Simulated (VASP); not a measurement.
# K3RuW in VASP: notebook, part 2 of 2

VASP 6.6.1. Earlier steps stand in the parts before.

### 3 Relaxation of cell and atoms, PBE

This run uses another cell than the first one, of 32.83 Å³/atom.

The input, INCAR:

```
SYSTEM = K3RuW
PREC = Accurate
ENCUT = 500
EDIFF = 1E-7
ISMEAR = 0
SIGMA = 0.2
LREAL = .FALSE.
LASPH = .TRUE.
NELM = 120
ALGO = Normal
ISIF = 3
LWAVE = .FALSE.
LCHARG = .FALSE.
GGA = PE
IBRION = 2
NSW = 36
EDIFFG = -0.08
GGA_COMPAT = .FALSE.
NELMIN = 4
```

The input, KPOINTS:

```
Automatic mesh
0
G
  3 3 3
  0 0 0
```

The input, POSCAR:

```
K3RuW
1.0
    5.4754485500      0.0000000000      0.0000000000
    0.0000000000      5.4754485500      0.0000000000
    0.0000000000      0.0000000000      5.4754485500
K Ru W
3 1 1
Direct
    0.0000000000      0.5000000000      0.5000000000
    0.5000000000      0.0000000000      0.5000000000
    0.5000000000      0.5000000000      0.0000000000
    0.0000000000      0.0000000000      0.0000000000
    0.5000000000      0.5000000000      0.5000000000
```

Potentials or basis: VASP PAW PBE potentials, release 64 (K_sv, Ru_pv, W_sv).

Started as:

```console
$ cat potpaw_PBE.64/K_sv/POTCAR potpaw_PBE.64/Ru_pv/POTCAR potpaw_PBE.64/W_sv/POTCAR > POTCAR
$ mpirun -np 1 vasp_std > vasp.out
```

OUTCAR:

```text
SYSTEM = K3RuW
   PREC = Accurate
   ENCUT = 500
   EDIFF = 1E-7
   ISMEAR = 0
   LREAL = .FALSE.
   LASPH = .TRUE.
   NELM = 120
   ISIF = 3
   GGA = PE
   IBRION = 2
   NSW = 36
   EDIFFG = -0.08
   NELMIN = 4

 ion  position               nearest neighbor table
   1  0.000  0.500  0.500-   5 2.74   5 2.74
   2  0.500  0.000  0.500-   5 2.74   5 2.74
   3  0.500  0.500  0.000-   5 2.74   5 2.74
   4  0.000  0.000  0.000-
   5  0.500  0.500  0.500-   1 2.74   2 2.74   3 2.74   3 2.74   2 2.74   1 2.74

  LATTYP: Found a simple cubic cell.
 ALAT       =     5.4754485500

  Lattice vectors:

 A1 = (   5.4754485500,   0.0000000000,   0.0000000000)
 A2 = (   0.0000000000,   5.4754485500,   0.0000000000)
 A3 = (   0.0000000000,   0.0000000000,   5.4754485500)

Analysis of symmetry for initial positions (statically):
=====================================================================
 Subroutine PRICEL returns:
 Original cell was already a primitive cell.

 Routine SETGRP: Setting up the symmetry group for a
 simple cubic supercell.

 Subroutine GETGRP returns: Found 48 space group operations
 (whereof 48 operations were pure point group operations)
 out of a pool of 48 trial point group operations.

The static configuration has the point symmetry O_h .

Analysis of symmetry for dynamics (positions and initial velocities):
=====================================================================
 Subroutine PRICEL returns:
 Original cell was already a primitive cell.

 Routine SETGRP: Setting up the symmetry group for a
 simple cubic supercell.

 Subroutine GETGRP returns: Found 48 space group operations
 (whereof 48 operations were pure point group operations)
 out of a pool of 48 trial point group operations.

The dynamic configuration has the point symmetry O_h .

 Subroutine INISYM returns: Found 48 space group operations
 (whereof 48 operations are pure point group operations),
 and found     1 'primitive' translations

----------------------------------------------------------------------------------------

                                     Primitive cell

  volume of cell :     164.1569

  direct lattice vectors                    reciprocal lattice vectors
     5.475448550  0.000000000  0.000000000     0.182633439  0.000000000  0.000000000
     0.000000000  5.475448550  0.000000000     0.000000000  0.182633439  0.000000000
     0.000000000  0.000000000  5.475448550     0.000000000  0.000000000  0.182633439

  length of vectors
     5.475448550  5.475448550  5.475448550     0.182633439  0.182633439  0.182633439

  position of ions in fractional coordinates (direct lattice)
     0.000000000  0.500000000  0.500000000
     0.500000000  0.000000000  0.500000000
     0.500000000  0.500000000  0.000000000
     0.000000000  0.000000000  0.000000000
     0.500000000  0.500000000  0.500000000

  ion indices of the primitive-cell ions
   primitive index   ion index
                 1           1
                 2           2
                 3           3
                 4           4
                 5           5

----------------------------------------------------------------------------------------

 KPOINTS: Automatic mesh

Automatic generation of k-mesh.
 Grid dimensions read from file:
 generate k-points for:    3    3    3

 Generating k-lattice:

  Cartesian coordinates                     Fractional coordinates (reciprocal lattice)
     0.060877813  0.000000000  0.000000000     0.333333333  0.000000000  0.000000000
     0.000000000  0.060877813  0.000000000     0.000000000  0.333333333  0.000000000
     0.000000000  0.000000000  0.060877813     0.000000000  0.000000000  0.333333333

  Length of vectors
     0.060877813  0.060877813  0.060877813

  Shift w.r.t. Gamma in fractional coordinates (k-lattice)
     0.000000000  0.000000000  0.000000000

 Subroutine IBZKPT returns following result:
 ===========================================

 Found      4 irreducible k-points:

 Following reciprocal coordinates:
            Coordinates               Weight
  0.000000  0.000000  0.000000      1.000000
  0.333333  0.000000  0.000000      6.000000
  0.333333  0.333333  0.000000     12.000000
  0.333333  0.333333  0.333333      8.000000
   k-points           NKPTS =      4   k-points in BZ     NKDIM =      4   number of bands    NBANDS=     33
   number of dos      NEDOS =    301   number of ions     NIONS =      5
   total plane-waves  NPLWV =  64000
   dimension x,y,z NGX =    40 NGY =   40 NGZ =   40
   dimension x,y,z NGXF=    80 NGYF=   80 NGZF=   80
   ions per type =               3   1   1
   NGX,Y,Z   is equivalent  to a cutoff of  12.14, 12.14, 12.14 a.u.
   NGXF,Y,Z  is equivalent  to a cutoff of  24.29, 24.29, 24.29 a.u.
 SYSTEM =  K3RuW
   PREC   = accura    normal or accurate (medium, high low for compatibility)
   ISTART =      0    job   : 0-new  1-cont  2-samecut
   ICHARG =      2    charge: 1-file 2-atom 10-const
   ISPIN  =      1    spin polarized calculation?
   LNONCOLLINEAR =      F non collinear calculations
   LSORBIT =      F    spin-orbit coupling
   LASPH  =      T    aspherical Exc in radial PAW
   ENCUT  =  500.0 eV  36.75 Ry    6.06 a.u.   9.98  9.98  9.98*2*pi/ulx,y,z
   NELM   =    120;   NELMIN=  4; NELMDL= -5     # of ELM steps
   EDIFF  = 0.1E-06   stopping-criterion for ELM
   LREAL  =      F    real-space projection
   EDIFFG = -.8E-01   stopping-criterion for IOM
   NSW    =     36    number of steps for IOM
   IBRION =      2    ionic relax: 0-MD 1-quasi-New 2-CG
   NFREE  =      1    steps in history (QN), initial steepest desc. (CG)
   ISIF   =      3    stress and relaxation
   ISYM   =      2    0-nonsym 1-usesym 2-fastsym
   POTIM  = 0.5000    time-step for ionic-motion
   TEBEG  =    0.0;   TEEND  =   0.0 temperature during run
   PSTRESS=    0.0 pullay stress
   NELECT =      55.0000    total number of electrons
   NUPDOWN=      -1.0000    fix difference up-down
   EMIN   =  10.00;   EMAX   =-10.00  energy-range for DOS
   EFERMI =   0.00;   METHOD = LEGACY
   ISMEAR =     0;   SIGMA  =   0.20  broadening in eV -4-tet -1-fermi 0-gaus
   EFERMI_NEDOS =   21; number of points for ismear=-14 and -15
   IALGO  =     38    algorithm
   IMIX   =      4    mixing-type and parameters
     AMIX     =   0.40;   BMIX     =  1.00
     AMIX_MAG =   1.60;   BMIX_MAG =  1.00
  volume/ion in A,a.u.               =      32.83       221.56
  Fermi-wavevector in a.u.,A,eV,Ry     =   1.137041  2.148695 17.590451  1.292862
  Thomas-Fermi vector in A             =   2.273746
   LORBIT       =      0    0 simple, 1 ext, 2 COOP (PROOUT), +10 PAW based schemes
   GGA     = PE    functional components
   LHFCALC =     F    Hartree Fock is set to
   AEXX    =    0.0000 exact exchange contribution
   IVDW    =     0    specifies the selected vdW correction
   LEPSILON=     F    determine dielectric tensor
   LRPA    =     F    only Hartree local field effects (RPA)
 conjugate gradient relaxation of ions
 non-spin polarized calculation
 Gauss-broadening in eV      SIGMA  =   0.20
  energy-cutoff  :      500.00
  volume of cell :      164.16
 maximum number of plane-waves:      4173
 NGX is ok and might be reduce to    40
   NGX = 19   NGY = 19   NGZ = 19

--------------------------------------- Ionic step        1  -------------------------------------------

 number of electron      55.0000013 magnetization

 Free energy of the ion-electron system (eV)
  ---------------------------------------------------
  ext. energy  EPLUGINS =         0.00000000
  ---------------------------------------------------
  free energy    TOTEN  =       -10.19735756 eV

  energy without entropy =       -9.79629250  energy(sigma->0) =       -9.99682503

------------------------ aborting loop because EDIFF is reached ----------------------------------------

  FORCE on cell =-STRESS in cart. coord.  units (eV):
  Direction    XX          YY          ZZ          XY          YZ          ZX
  --------------------------------------------------------------------------------------
  -------------------------------------------------------------------------------------
  Total        4.0286972      4.0286972      4.0286972     -0.0000000      0.0000000      0.0000000
  in kB       39.3202343     39.3202343     39.3202343     -0.0000000      0.0000000      0.0000000
  external PRESSURE =      39.3202343 kB  Pullay stress =       0.0000000 kB
[... 63 lines left out ...]
  energy  without entropy=      -10.1457408165  energy(sigma->0) =      -10.36687264

--------------------------------------- Ionic step        3  -------------------------------------------

 number of electron      55.0000036 magnetization

 Free energy of the ion-electron system (eV)
  ---------------------------------------------------
  ext. energy  EPLUGINS =         0.00000000
  ---------------------------------------------------
  free energy    TOTEN  =       -10.90245320 eV

  energy without entropy =      -10.32813665  energy(sigma->0) =      -10.61529493

 E-fermi :   0.3542     XC(G=0):  -7.0785

 val. band max:        0.3418306506   @ k =   0.3333   0.3333   0.3333
 cond. band min:       0.3581429253   @ k =   0.0000   0.0000   0.0000
 fundamental gap:      0.0163122747
 Fermi energy:         0.3542371684

 k-point     1 :       0.0000    0.0000    0.0000
  band No.  band energies     occupation
      1     -73.1553      2.00000
      2     -40.7560      2.00000
      3     -40.7560      2.00000
      4     -40.7560      2.00000
      5     -37.3979      2.00000
      6     -37.3979      2.00000
[... 165 lines left out ...]
  FREE ENERGIE OF THE ION-ELECTRON SYSTEM (eV)
  ---------------------------------------------------
  free  energy   TOTEN  =       -10.9024531967 eV

  energy  without entropy=      -10.3281366545  energy(sigma->0) =      -10.61529493

 reached required accuracy - stopping structural energy minimisation
```

Wall time 66 s (1 thread of Intel Xeon 6975P-C (Granite Rapids), shared host); peak memory 0.25 GiB.

What came out:

```
Free energy                           : -10.9025 eV
Relaxed volume                        : 46.13 Å³/atom
Relaxed cell                          : a = 6.133 Å, b = 6.133 Å, c = 6.133 Å, α = 90.00°, β = 90.00°, γ = 90.00°
Space group after relaxing (to 0.1 Å) : Pm-3m (No. 221)
Energy gained by relaxing             : 141.0 meV/atom
Ionic steps                           : 3
Pressure after relaxing               : 0.1 GPa
Band gap on the k mesh                : zero (an odd number of electrons rules out a gap without spin polarisation)
```

The path:
```tsv
step	energy change (eV)	largest force (eV/Å)	pressure (GPa)	volume (Å³)
1	0.0000	0.0000	3.93	164.16
2	-0.3906	0.0000	2.37	184.05
3	-0.7051	0.0000	0.12	230.65
```

Final structure:
```
K Ru W
1.0
     6.13271    0.00000    0.00000
     0.00000    6.13271    0.00000
     0.00000    0.00000    6.13271
K Ru W
3 1 1
Direct
  0.00000 0.50000 0.50000
  0.50000 0.00000 0.50000
  0.50000 0.50000 0.00000
  0.00000 0.00000 0.00000
  0.50000 0.50000 0.50000
```

Levels at points of the mesh, in eV from the Fermi level:
```tsv
k point	band 26	band 27	band 28	band 29	band 30	band 31
(0.00, 0.00, 0.00)	-0.38	-0.13	-0.13	0.00	0.00	0.00
```

Caveat: the k points lie up to 0.34 Å⁻¹ apart in the final cell, too coarse for converged energies and pressures of a metal; the volume moved by over 15 % at a fixed basis, so the end points are rough; spin-orbit coupling is left out, which moves the levels of the heavy elements.

### 4 Relaxation of cell and atoms, PBE

This run uses another cell than the first one, of 23.86 Å³/atom.

The input, INCAR:

```
SYSTEM = K3RuW
  PREC = Accurate
  ENCUT = 500
  EDIFF = 1E-7
  ISMEAR = 0
  SIGMA = 0.2
  LREAL = .False.
  LASPH = .True.
  NELM = 120
  ALGO = Normal
  ISIF = 3
  LWAVE = .False.
  LCHARG = .False.
  GGA = PE
  IBRION = 2
  NSW = 36
  EDIFFG = -0.08
  GGA_COMPAT = .False.
  NELMIN = 4
```

The input, KPOINTS:

```
Automatic mesh
0
Gamma
  3 3 3
  0 0 0
```

The input, POSCAR:

```
K3RuW
1.0
    4.9234423200      0.0000000000      0.0000000000
    0.0000000000      4.9234423200      0.0000000000
    0.0000000000      0.0000000000      4.9205723000
K Ru W
3 1 1
Direct
    0.5000000000      0.0000000000      0.4976810200
    0.0000000000      0.5000000000      0.4976810200
    0.5000000000      0.5000000000      0.9984117100
    0.0000000000      0.0000000000      0.9959681700
    0.5000000000      0.5000000000      0.4987305400
```

Started as:

```console
$ cat potpaw_PBE.64/K_sv/POTCAR potpaw_PBE.64/Ru_pv/POTCAR potpaw_PBE.64/W_sv/POTCAR > POTCAR
$ mpirun -np 1 vasp_std > vasp.out
```

It took 2 min on 1 thread of Intel Xeon 6975P-C (Granite Rapids), shared host; peak memory 0.21 GiB.

Results (log left out):

* Free energy: -10.8160 eV
* Relaxed volume: 47.38 Å³/atom
* Relaxed cell: a = 6.187 Å, b = 6.187 Å, c = 6.188 Å, α = 90.00°, β = 90.00°, γ = 90.00°
* Space group after relaxing (to 0.1 Å): Pm-3m (No. 221)
* Energy gained by relaxing: 542.0 meV/atom
* Ionic steps: 5
* Pressure after relaxing: -0.2 GPa
* Largest force after relaxing: 0.008 eV/Å
* Band gap on the k mesh: zero (an odd number of electrons rules out a gap without spin polarisation)

Forces on the atoms (eV/Å):
```
K    0.000  0.000  0.000
K    0.000  0.000  0.000
K    0.000  0.000 -0.002
Ru   0.000  0.000 -0.006
W    0.000  0.000  0.008
```

The path:
```csv
step,energy change (eV),largest force (eV/Å),pressure (GPa),volume (Å³)
1,0.0000,0.0173,13.90,119.28
2,-1.9340,0.0213,4.34,158.68
3,-2.5413,0.0147,1.72,191.35
4,-2.6024,0.0038,-0.78,269.55
5,-2.7100,0.0083,-0.21,236.92
```

Final structure:
```
K Ru W
1.0
     6.18745    0.00000    0.00000
     0.00000    6.18745    0.00000
     0.00000    0.00000    6.18841
K Ru W
3 1 1
Direct
  0.50000 0.00000 0.49727
  0.00000 0.50000 0.49727
  0.50000 0.50000 0.99882
  0.00000 0.00000 0.99602
  0.50000 0.50000 0.49909
```

Levels at points of the mesh, in eV from the Fermi level:
```
           k point  band 25  band 26  band 27  band 28  band 29  band 30  band 31  band 32
(0.00, 0.00, 0.00)    -0.37    -0.37    -0.12    -0.12     0.00     0.00     0.00     2.21
```

Caveat: the k points lie up to 0.34 Å⁻¹ apart in the final cell, too coarse for converged energies and pressures of a metal; the volume moved by over 15 % at a fixed basis, so the end points are rough; spin-orbit coupling is left out, which moves the levels of the heavy elements.

### 5 Summary

| cell | gap on the mesh (eV) | pressure (GPa) | relaxed volume (Å³/atom) |
| --- | --- | --- | --- |
| relaxed from a = 5.064 Å, 5 atoms, atomic positions A | none | -0.1 | 40.24 |
| relaxed from a = 5.475 Å, 5 atoms, atomic positions B | none | 0.1 | 46.13 |
| relaxed from a = 4.923, b = 4.923, c = 4.921 Å, 5 atoms, atomic positions C | none | -0.2 | 47.38 |

Alike in all rows: task relaxation of cell and atoms; level PBE; potentials or basis VASP PAW PBE potentials, release 64 (K_sv, Ru_pv, W_sv); no spin polarisation; k mesh 3 × 3 × 3; cutoff (eV) 500; smearing gaussian 0.2 eV.

Caveats: all runs use coarse meshes; the volume moved by over 15 % at a fixed basis, so the end points are rough; spin-orbit coupling is left out, which moves the levels of the heavy elements.

Total energies depend on the potentials used, so only differences within one code and one set of settings carry meaning.

The gap in the log of VASP goes by the Fermi energy; the results here count the filled bands.